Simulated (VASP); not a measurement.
# MgO (Fm-3m) in VASP: a series of runs

The runs below take MgO through single point, with r2SCAN+rVV10.

All numbers are computed with VASP 6.6.1; they aren't measurements. Logs are shortened: lines on timing, memory, paths and dates and some standing lists are left out, and cuts for length are marked.

**1. The cell of the first run**

It takes space group Fm-3m (No. 225, cubic). Conventional cell: a = 4.198 Å, b = 4.198 Å, c = 4.198 Å, α = 90.00°, β = 90.00°, γ = 90.00°. Within 2.8 Å of Mg (site symmetry m-3m) lie 6 O at 2.10 Å. O (site symmetry m-3m) has 6 Mg at 2.10 Å within 2.8 Å.

**2. Single point, r2SCAN+rVV10**

Input file POSCAR:

```
MgO
1.0
    0.0000000000      2.0992219593      2.0992219593
    2.0992219593      0.0000000000      2.0992219593
    2.0992219593      2.0992219593      0.0000000000
Mg O
1 1
Direct
    0.0000000000      0.0000000000      0.0000000000
    0.5000000000      0.5000000000      0.5000000000
```

Input file INCAR.step1:

```
SYSTEM = MgO
PREC = Accurate
ENCUT = 660
ISMEAR = 0
SIGMA = 0.02
LREAL = .False.
LASPH = .True.
NELM = 120
NBANDS = 11
GGA = PE
ALGO = Normal
EDIFF = 1E-5
LWAVE = .True.
LCHARG = .False.
GGA_COMPAT = .False.
```

Input file INCAR.step2:

```
SYSTEM = MgO
PREC = Accurate
ENCUT = 660
EDIFF = 1E-6
ISMEAR = 0
SIGMA = 0.02
LREAL = .False.
LASPH = .True.
NELM = 120
ALGO = Normal
ISIF = 2
LWAVE = .False.
LCHARG = .True.
METAGGA = R2SCAN
LMIXTAU = .True.
LUSE_VDW = .True.
IVDW_NL = 2
BPARAM = 11.95
CPARAM = 0.0093
LELF = .True.
LVHAR = .True.
NBANDS = 11
ISTART = 1
GGA_COMPAT = .False.
```

Input file KPOINTS:

```
regular mesh
0
Gamma
  10 10 10
  0 0 0
```

Potentials or basis: VASP PAW PBE potentials, release 64 (Mg, O).

Started as:

```
cat potpaw_PBE.64/Mg/POTCAR potpaw_PBE.64/O/POTCAR > POTCAR
cp INCAR.step1 INCAR
mpirun -np 1 vasp_std > vasp.out
cp INCAR.step2 INCAR
mpirun -np 1 vasp_std > vasp.out
```

OUTCAR:

```text
SYSTEM = MgO
   PREC = Accurate
   ENCUT = 660
   EDIFF = 1E-6
   ISMEAR = 0
   LREAL = .False.
   LASPH = .True.
   NELM = 120
   ISIF = 2
   METAGGA = R2SCAN
   IVDW_NL = 2
   BPARAM = 11.95
   ISTART = 1

 ion  position               nearest neighbor table
   1  0.000  0.000  0.000-   2 2.10   2 2.10   2 2.10   2 2.10   2 2.10   2 2.10
   2  0.500  0.500  0.500-   1 2.10   1 2.10   1 2.10   1 2.10   1 2.10   1 2.10

  LATTYP: Found a face centered cubic cell.
 ALAT       =     4.1984439186

  Lattice vectors:

 A1 = (   0.0000000000,   2.0992219593,   2.0992219593)
 A2 = (   2.0992219593,   0.0000000000,   2.0992219593)
 A3 = (   2.0992219593,   2.0992219593,   0.0000000000)

Analysis of symmetry for initial positions (statically):
=====================================================================
 Subroutine PRICEL returns:
 Original cell was already a primitive cell.

 Routine SETGRP: Setting up the symmetry group for a
 face centered cubic supercell.

 Subroutine GETGRP returns: Found 48 space group operations
 (whereof 48 operations were pure point group operations)
 out of a pool of 48 trial point group operations.

The static configuration has the point symmetry O_h .

Analysis of symmetry for dynamics (positions and initial velocities):
=====================================================================
 Subroutine PRICEL returns:
 Original cell was already a primitive cell.

 Routine SETGRP: Setting up the symmetry group for a
 face centered cubic supercell.

 Subroutine GETGRP returns: Found 48 space group operations
 (whereof 48 operations were pure point group operations)
 out of a pool of 48 trial point group operations.

The dynamic configuration has the point symmetry O_h .

 Subroutine INISYM returns: Found 48 space group operations
 (whereof 48 operations are pure point group operations),
 and found     1 'primitive' translations

----------------------------------------------------------------------------------------

                                     Primitive cell

  volume of cell :      18.5014

  direct lattice vectors                    reciprocal lattice vectors
     0.000000000  2.099221959  2.099221959    -0.238183484  0.238183484  0.238183484
     2.099221959  0.000000000  2.099221959     0.238183484 -0.238183484  0.238183484
     2.099221959  2.099221959  0.000000000     0.238183484  0.238183484 -0.238183484

  length of vectors
     2.968748165  2.968748165  2.968748165     0.412545896  0.412545896  0.412545896

  position of ions in fractional coordinates (direct lattice)
     0.000000000  0.000000000  0.000000000
     0.500000000  0.500000000  0.500000000

  ion indices of the primitive-cell ions
   primitive index   ion index
                 1           1
                 2           2

----------------------------------------------------------------------------------------

 KPOINTS: regular mesh

Automatic generation of k-mesh.
 Grid dimensions read from file:
 generate k-points for:   10   10   10

 Generating k-lattice:

  Cartesian coordinates                     Fractional coordinates (reciprocal lattice)
    -0.023818348  0.023818348  0.023818348     0.100000000  0.000000000  0.000000000
     0.023818348 -0.023818348  0.023818348     0.000000000  0.100000000  0.000000000
     0.023818348  0.023818348 -0.023818348     0.000000000  0.000000000  0.100000000

  Length of vectors
     0.041254590  0.041254590  0.041254590

  Shift w.r.t. Gamma in fractional coordinates (k-lattice)
     0.000000000  0.000000000  0.000000000

 Subroutine IBZKPT returns following result:
 ===========================================

 Found     47 irreducible k-points:

 Following reciprocal coordinates:
            Coordinates               Weight
  0.000000  0.000000  0.000000      1.000000
  0.100000  0.000000  0.000000      8.000000
  0.200000  0.000000  0.000000      8.000000
  0.300000  0.000000  0.000000      8.000000
  0.400000  0.000000  0.000000      8.000000
  0.500000  0.000000  0.000000      4.000000
[... 16 lines left out ...]
  0.300000  0.300000  0.000000      6.000000
  0.400000  0.300000  0.000000     24.000000
 [... further k-points ...]
   k-points           NKPTS =     47   k-points in BZ     NKDIM =     47   number of bands    NBANDS=     11
   number of dos      NEDOS =    301   number of ions     NIONS =      2
   total plane-waves  NPLWV =  21952
   dimension x,y,z NGX =    28 NGY =   28 NGZ =   28
   dimension x,y,z NGXF=    56 NGYF=   56 NGZF=   56
   ions per type =               1   1
   NGX,Y,Z   is equivalent  to a cutoff of  15.68, 15.68, 15.68 a.u.
   NGXF,Y,Z  is equivalent  to a cutoff of  31.36, 31.36, 31.36 a.u.
 SYSTEM =  MgO
   PREC   = accura    normal or accurate (medium, high low for compatibility)
   ISTART =      1    job   : 0-new  1-cont  2-samecut
   ICHARG =      0    charge: 1-file 2-atom 10-const
   ISPIN  =      1    spin polarized calculation?
   LNONCOLLINEAR =      F non collinear calculations
   LSORBIT =      F    spin-orbit coupling
   LASPH  =      T    aspherical Exc in radial PAW
   ENCUT  =  660.0 eV  48.51 Ry    6.96 a.u.   6.22  6.22  6.22*2*pi/ulx,y,z
   NELM   =    120;   NELMIN=  2; NELMDL=  0     # of ELM steps
   EDIFF  = 0.1E-05   stopping-criterion for ELM
   LREAL  =      F    real-space projection
   EDIFFG = 0.1E-04   stopping-criterion for IOM
   NSW    =      0    number of steps for IOM
   IBRION =     -1    ionic relax: 0-MD 1-quasi-New 2-CG
   NFREE  =      0    steps in history (QN), initial steepest desc. (CG)
   ISIF   =      2    stress and relaxation
   ISYM   =      2    0-nonsym 1-usesym 2-fastsym
   POTIM  = 0.5000    time-step for ionic-motion
   TEBEG  =    0.0;   TEEND  =   0.0 temperature during run
   PSTRESS=    0.0 pullay stress
   NELECT =       8.0000    total number of electrons
   NUPDOWN=      -1.0000    fix difference up-down
   EMIN   =  10.00;   EMAX   =-10.00  energy-range for DOS
   EFERMI =   0.00;   METHOD = LEGACY
   ISMEAR =     0;   SIGMA  =   0.02  broadening in eV -4-tet -1-fermi 0-gaus
   EFERMI_NEDOS =   21; number of points for ismear=-14 and -15
   IALGO  =     38    algorithm
   IMIX   =      4    mixing-type and parameters
     AMIX     =   0.40;   BMIX     =  1.00
     AMIX_MAG =   1.60;   BMIX_MAG =  1.00
  volume/ion in A,a.u.               =       9.25        62.43
  Fermi-wavevector in a.u.,A,eV,Ry     =   1.237950  2.339386 20.851206  1.532520
  Thomas-Fermi vector in A             =   2.372496
   LORBIT       =      0    0 simple, 1 ext, 2 COOP (PROOUT), +10 PAW based schemes
   METAGGA = R2SCAN    functional components
   LHFCALC =     F    Hartree Fock is set to
   AEXX    =    0.0000 exact exchange contribution
   IVDW_NL    =     2    kernel type
   BPARAM     =11.9500
   IVDW    =     0    specifies the selected vdW correction
   LEPSILON=     F    determine dielectric tensor
   LRPA    =     F    only Hartree local field effects (RPA)
 non-spin polarized calculation
 Gauss-broadening in eV      SIGMA  =   0.02
  energy-cutoff  :      660.00
  volume of cell :       18.50
 maximum number of plane-waves:       728
 NGX is ok and might be reduce to    28

 number of electron       7.9999999 magnetization

 Free energy of the ion-electron system (eV)
  ---------------------------------------------------
  ext. energy  EPLUGINS =         0.00000000
  ---------------------------------------------------
  free energy    TOTEN  =       -15.89578590 eV

  energy without entropy =      -15.89578590  energy(sigma->0) =      -15.89578590

 E-fermi :   2.9866     XC(G=0): -11.6837

 val. band max:        2.8334313496   @ k =   0.0000   0.0000   0.0000
 cond. band min:       8.4968917449   @ k =   0.0000   0.0000   0.0000
 fundamental gap:      5.6634603953
 Fermi energy:         2.9866383799

 k-point     1 :       0.0000    0.0000    0.0000
  band No.  band energies     occupation
      1     -15.4189      2.00000
      2       2.8334      2.00000
      3       2.8334      2.00000
      4       2.8334      2.00000
      5       8.4969      0.00000
      6      19.6884      0.00000
      7      19.6884      0.00000
      8      19.6884      0.00000
      9      23.8359      0.00000
     10      25.6563      0.00000
     11      25.6563      0.00000

 k-point     2 :       0.1000    0.0000    0.0000
  band No.  band energies     occupation
      1     -15.3130      2.00000
      2       2.1991      2.00000
      3       2.7628      2.00000
      4       2.7628      2.00000
      5       9.1141      0.00000
      6      18.4386      0.00000
      7      19.9448      0.00000
      8      19.9448      0.00000
      9      24.9482      0.00000
     10      24.9482      0.00000
     11      25.5524      0.00000

 k-point     3 :       0.2000    0.0000    0.0000
  band No.  band energies     occupation
      1     -15.0226      2.00000
      2       0.8686      2.00000
      3       2.5834      2.00000
      4       2.5834      2.00000
      5      10.3283      0.00000
      6      16.9305      0.00000
      7      20.4745      0.00000
      8      20.4745      0.00000
      9      24.2513      0.00000
     10      24.2514      0.00000
     11      26.6804      0.00000

 k-point     4 :       0.3000    0.0000    0.0000
  band No.  band energies     occupation
      1     -14.6324      2.00000
      2      -0.4827      2.00000
      3       2.3724      2.00000
      4       2.3724      2.00000
      5      11.2772      0.00000
      6      16.3071      0.00000
      7      20.6386      0.00000
      8      20.6386      0.00000
      9      24.7235      0.00000
     10      24.7235      0.00000
     11      26.0982      0.00000

 k-point     5 :       0.4000    0.0000    0.0000
  band No.  band energies     occupation
      1     -14.2851      2.00000
      2      -1.4711      2.00000
      3       2.2090      2.00000
      4       2.2090      2.00000
      5      11.6151      0.00000
      6      16.5035      0.00000
      7      20.4395      0.00000
      8      20.4395      0.00000
      9      25.5294      0.00000
     10      26.0795      0.00000
     11      26.0795      0.00000
[... 211 lines left out ...]
 k-point    21 :      -0.3000    0.2000    0.0000
  band No.  band energies     occupation
      1     -14.2073      2.00000
      2      -0.8733      2.00000
      3       0.9946      2.00000
      4       2.1494      2.00000
      5      13.1086      0.00000
      6      15.8666      0.00000
      7      18.2845      0.00000
      8      21.4570      0.00000
      9      24.3692      0.00000
     10      25.3708      0.00000
     11      29.5958      0.00000

 k-point    22 :      -0.2000    0.2000    0.0000
  band No.  band energies     occupation
      1     -14.5168      2.00000
      2      -0.2833      2.00000
      3       1.4718      2.00000
      4       2.3660      2.00000
      5      12.2830      0.00000
      6      15.7753      0.00000
      7      19.1980      0.00000
      8      21.9404      0.00000
      9      22.4687      0.00000
     10      25.6569      0.00000
     11      29.3548      0.00000

 k-point    23 :       0.3000    0.3000    0.0000
  band No.  band energies     occupation
      1     -14.4325      2.00000
      2      -0.3492      2.00000
      3       1.8669      2.00000
      4       1.8669      2.00000
      5      12.7449      0.00000
      6      14.1853      0.00000
      7      18.5265      0.00000
      8      22.1161      0.00000
      9      22.1161      0.00000
     10      28.4170      0.00000
     11      31.9804      0.00000

 k-point    24 :       0.4000    0.3000    0.0000
  band No.  band energies     occupation
      1     -14.1884      2.00000
      2      -0.7894      2.00000
      3       1.4964      2.00000
      4       1.7136      2.00000
      5      13.4690      0.00000
      6      13.9751      0.00000
      7      17.6805      0.00000
      8      22.4031      0.00000
      9      22.6263      0.00000
     10      29.2228      0.00000
     11      31.4896      0.00000

 [... further k-points ...]

------------------------ aborting loop because EDIFF is reached ----------------------------------------

  FORCE on cell =-STRESS in cart. coord.  units (eV):
  Direction    XX          YY          ZZ          XY          YZ          ZX
  --------------------------------------------------------------------------------------
  -------------------------------------------------------------------------------------
  Total       -0.2008493     -0.2008493     -0.2008493      0.0000000      0.0000000      0.0000000
  in kB      -17.3930547    -17.3930547    -17.3930547      0.0000000      0.0000000      0.0000000
  external PRESSURE =     -17.3930547 kB  Pullay stress =       0.0000000 kB

 VOLUME and BASIS-vectors are now :
 -----------------------------------------------------------------------------
  energy-cutoff  :      660.00
  volume of cell :       18.50
      direct lattice vectors                 reciprocal lattice vectors
     0.000000000  2.099221959  2.099221959    -0.238183484  0.238183484  0.238183484
     2.099221959  0.000000000  2.099221959     0.238183484 -0.238183484  0.238183484
     2.099221959  2.099221959  0.000000000     0.238183484  0.238183484 -0.238183484

 POSITION                                       TOTAL-FORCE (eV/Angst)
 -----------------------------------------------------------------------------------
      0.00000      0.00000      0.00000        -0.000000      0.000000      0.000000
      2.09922      2.09922      2.09922         0.000000     -0.000000     -0.000000
 -----------------------------------------------------------------------------------
    total drift:                                0.000000      0.000000      0.000000

  FREE ENERGIE OF THE ION-ELECTRON SYSTEM (eV)
  ---------------------------------------------------
  free  energy   TOTEN  =       -15.8957858978 eV

  energy  without entropy=      -15.8957858978  energy(sigma->0) =      -15.89578590
```

Wall time 2.1 min (1 thread of Intel Xeon 8481C, shared host); peak memory 0.26 GiB.

Results:

```
Free energy            : -15.8958 eV
Pressure               : -1.7 GPa
Band gap on the k mesh : 5.66 eV
```

Levels at points of the mesh, in eV from the valence-band top:
```
           k point  band 1  band 2  band 3  band 4  band 5  band 6  band 7  band 8  band 9
(0.00, 0.00, 0.00)  -18.25    0.00    0.00    0.00    5.66   16.86   16.86   16.86   21.00
(0.50, 0.00, 0.00)  -16.98   -4.67   -0.69   -0.69    8.82   13.89   17.50   17.50   22.49
(0.50, 0.50, 0.00)  -16.72   -4.16   -1.39   -1.39   10.00   11.14   14.36   20.49   20.49
```

Caveat: the PAW data sets were made with another functional, which shifts forces and pressure a little.

[end of part 1 of 2]
